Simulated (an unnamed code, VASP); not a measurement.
**One calculation of Ba2Tl5V3O12, two programs**

The input INCAR:

```
PREC = Accurate
ENCUT = 520
EDIFF = 1E-6
ISMEAR = -1
SIGMA = 0.05
LREAL = Auto
LASPH = T
NELM = 150
ALGO = Normal
ISIF = 2
LWAVE = F
LCHARG = T
ISPIN = 2
MAGMOM = 0 0 2 2 2 0 0 0 0 0 0 0 0 0 0 0 0 0 0 0 0 0
LORBIT = 11
LMAXMIX = 4
GGA = PE
LVHAR = T
NBANDS = 119
KPAR = 4
```

Contents of KPOINTS:

```
regular mesh
0
Gamma
  3 3 3
```

POSCAR

```
Ba2Tl5V3O12
1.0
    7.9877508435      0.0000000000      0.0000000000
   -3.9938803197      6.9176019991      0.0000000000
    0.0000000000      0.0000000000      6.7799897425
Ba V Tl O
2 3 5 12
Direct
    0.0000000000      0.0000000000      0.2355200000
    0.0000000000      0.0000000000      0.7644800000
    0.5000000000      0.0000000000      0.0000000000
    0.0000000000      0.5000000000      0.0000000000
    0.5000000000      0.5000000000      0.0000000000
    0.5000000000      0.0000000000      0.5000000000
    0.0000000000      0.5000000000      0.5000000000
    0.5000000000      0.5000000000      0.5000000000
    0.3333300000      0.6666700000      0.2248900000
    0.6666700000      0.3333300000      0.7751100000
    0.3389000000      0.3433400000      0.8144400000
    0.6566600000      0.9955600000      0.8144400000
    0.0044400000      0.6611000000      0.8144400000
    0.3433400000      0.3389000000      0.1855600000
    0.9955600000      0.6566600000      0.1855600000
    0.6611000000      0.0044400000      0.1855600000
    0.6611000000      0.6566600000      0.1855600000
    0.3433400000      0.0044400000      0.1855600000
    0.9955600000      0.3389000000      0.1855600000
    0.6566600000      0.6611000000      0.8144400000
    0.0044400000      0.3433400000      0.8144400000
    0.3389000000      0.9955600000      0.8144400000
```

File input.yaml:

```yaml
crystal:
  lattice:
    - [7.9877508435, 0.0, 0.0]
    - [-3.9938803197, 6.9176019991, 0.0]
    - [0.0, 0.0, 6.7799897425]
  atoms:
    - { symbol: Ba, position: [0.0, 0.0, 0.23552] }
    - { symbol: Ba, position: [0.0, 0.0, 0.76448] }
    - { symbol: V, position: [0.5, 0.0, 0.0], spin: 2.0 }
    - { symbol: V, position: [0.0, 0.5, 0.0], spin: 2.0 }
    - { symbol: V, position: [0.5, 0.5, 0.0], spin: 2.0 }
    - { symbol: Tl, position: [0.5, 0.0, 0.5] }
    - { symbol: Tl, position: [0.0, 0.5, 0.5] }
    - { symbol: Tl, position: [0.5, 0.5, 0.5] }
    - { symbol: Tl, position: [0.33333, 0.66667, 0.22489] }
    - { symbol: Tl, position: [0.66667, 0.33333, 0.77511] }
    - { symbol: O, position: [0.3389, 0.34334, 0.81444] }
    - { symbol: O, position: [0.65666, 0.99556, 0.81444] }
    - { symbol: O, position: [0.00444, 0.6611, 0.81444] }
    - { symbol: O, position: [0.34334, 0.3389, 0.18556] }
    - { symbol: O, position: [0.99556, 0.65666, 0.18556] }
    - { symbol: O, position: [0.6611, 0.00444, 0.18556] }
    - { symbol: O, position: [0.6611, 0.65666, 0.18556] }
    - { symbol: O, position: [0.34334, 0.00444, 0.18556] }
    - { symbol: O, position: [0.99556, 0.3389, 0.18556] }
    - { symbol: O, position: [0.65666, 0.6611, 0.81444] }
    - { symbol: O, position: [0.00444, 0.34334, 0.81444] }
    - { symbol: O, position: [0.3389, 0.99556, 0.81444] }
kpoints:
  mp_grid: { grid: [3, 3, 3] }
scf:
  occupations: { method: fermi_dirac, width: 0.05 }
hamiltonian:
  xc: pbe
  pseudopotentials: { kind: all_electron, lapw: { basis_error: 0.003 } }
magnetization:
  spin_polarized: true
output:
  forces: true
  stress: true
  eigenvalues: true
```

Change from the starting cell: volume scaled by 0.94.

Alike in both runs: task single point; functional PBE; k mesh 3 × 3 × 3; occupations fermi-dirac, width 0.05 eV; collinear spin.

|  | VASP | unnamed code |
| --- | --- | --- |
| version | VASP 6.6.1 | unnamed code |
| potentials or method | VASP PAW PBE potentials, release 64 (Ba_sv, V_sv, Tl_d, O), cutoff 520 eV | all-electron LAPW, scalar-relativistic |

The unnamed code gave:

| Item | Value |
| --- | --- |
| gap on the k mesh at the Fermi level (eV) | none |
| pressure (GPa) | 6.5 |
| traceless stress, the component that is largest in VASP (GPa) | 1.62 |
| rms of the force components (eV/Å) | 0.400 |
| net moment per atom (μB) | 0.00 |

Estimate VASP's values.

gap on the k mesh at the Fermi level (eV): none; pressure (GPa): 7.2; traceless stress, the component that is largest in VASP (GPa): 1.54; rms of the force components (eV/Å): 0.425; net moment per atom (μB): 0.00.

Atom by atom the forces differ by 0.036 eV/Å (rms over components). A gap of «none» marks a metal or a gap that the smearing closes. The unnamed code ran all-electron here, and VASP with PAW potentials.

Spin-orbit coupling is off throughout. Noted on the unnamed code's run: the k mesh is thin for a metal, which can move the energy by tens of meV per atom.

How long it took:

- unnamed code: 11 min of wall time on 8 threads of an AMD EPYC 7571, started by `dft run input.yaml --threads 8 --pin off --max-ram 30720MiB --backend cpu --events-out ev --progress --plain --runs-dir out`.

Each run was timed once on a shared host, so it is rough. A time includes anything else that the run computed. The unnamed code was a development build. These times show the scale of the cost.
